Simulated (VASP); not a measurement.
The system is CsI.

```xyz
4
Lattice="5.3636 0.0000 0.0000 -2.6818 4.6450 0.0000 0.0000 0.0000 9.4548" Properties=species:S:1:pos:R:3 pbc="T T T"
Cs    0.0000    0.0000    0.0000
Cs    0.0000    0.0000    4.7274
I     0.0000    3.0967    2.3637
I     2.6818    1.5483    7.0911
```

Base run:

```yaml
Program: VASP 6.6.1
Functional: r2SCAN
Potentials_or_basis: VASP PAW PBE potentials, release 64 (Cs_sv, I)
Cutoff: 550 eV
k_mesh: 6 × 6 × 4
Occupations: gaussian, width 0.01 eV
Spin: no spin polarisation
```

Its results: band gap on the k mesh 4.42 eV; pressure 0.0 GPa.

The run is repeated on the same cell with these changes: functional from r2SCAN to LDA; potentials or basis from VASP PAW PBE potentials, release 64 (Cs_sv, I) to VASP PAW LDA potentials, release 64 (Cs_sv, I); cutoff from 550 eV to 500 eV. What comes out?

Band gap on the k mesh 3.52 eV; pressure -1.2 GPa.

Caveats: spin-orbit coupling is left out, which moves the levels of the heavy elements; the PAW data sets were made with another functional, which shifts forces and pressure a little (at least some runs).

A k mesh can miss the band edges.

Wall-clock times with 4 atoms in the input: LDA single point, 59 s; r2SCAN single point, 4.9 min. They ran on one MPI rank of AMD EPYC 9R45 (Zen 5). Launch command: `mpirun -np 1 vasp_std > vasp.out`. Each time covers all that its run computed. The hosts were shared with other jobs, which can slow a run.
